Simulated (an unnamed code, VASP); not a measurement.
GeSb4Te7 in VASP and in the unnamed code

```xyz
12
Lattice="4.3204 0.0000 0.0000 -2.1602 3.7416 0.0000 0.0000 0.0000 24.5698" Properties=species:S:1:pos:R:3 pbc="T T T"
Ge    0.0000    0.0000   12.2849
Sb    2.1602    1.2472   22.5726
Sb    0.0000    2.4944    8.5704
Sb    0.0000    2.4944    1.9971
Sb    2.1602    1.2472   15.9994
Te    0.0000    2.4944   20.8646
Te    2.1602    1.2472    3.7051
Te    0.0000    0.0000   17.7007
Te    2.1602    1.2472   10.5904
Te    0.0000    2.4944   13.9794
Te    0.0000    0.0000    0.0000
Te    0.0000    0.0000    6.8691
```

Alike in both runs: task single point; functional PBE; k mesh 12 × 12 × 2; occupations gaussian, width 0.02 eV; no spin polarisation.

```csv
,VASP,unnamed code
version,VASP 6.6.1,unnamed code
potentials or method,"VASP PAW PBE potentials, release 64 (Ge_d, Sb, Te)","scalar-relativistic, plane waves, PAW"
plane-wave cutoff (eV),500,420
valence electrons in the cell,76,186
```

The unnamed code gave:

```
gap on the k mesh at the Fermi level (eV) : 0.37
least direct gap on the mesh (eV)         : 0.37
```

Task: Which values does VASP return?

Result: gap on the k mesh at the Fermi level (eV): 0.36; least direct gap on the mesh (eV): 0.36.

The functional is the same, so the differences come from potentials, cutoffs and numerics. VASP's potentials hold 76 valence electrons a cell and the unnamed code's 186, so a difference there can come from the potentials and not from the codes.

Neither program's run includes spin-orbit coupling.

Cost of the runs:

|  | VASP | unnamed code |
| --- | --- | --- |
| wall time | not given | 80 s |
| run on | 1 core | 4 threads |
| processor | Intel Xeon Platinum 8259CL (Skylake/Cascade Lake) | virtual AMD Turin (Zen 5) |
| launch command | `mpirun -np 1 vasp_std > vasp.out` | `dft run input.yaml --threads 4 --pin off --max-ram 10240MiB --backend cpu --events-out ev --progress --plain --runs-dir out` |

Each run was timed once on a shared host, so it is rough. A time includes anything else that the run computed. The unnamed code was a development build.
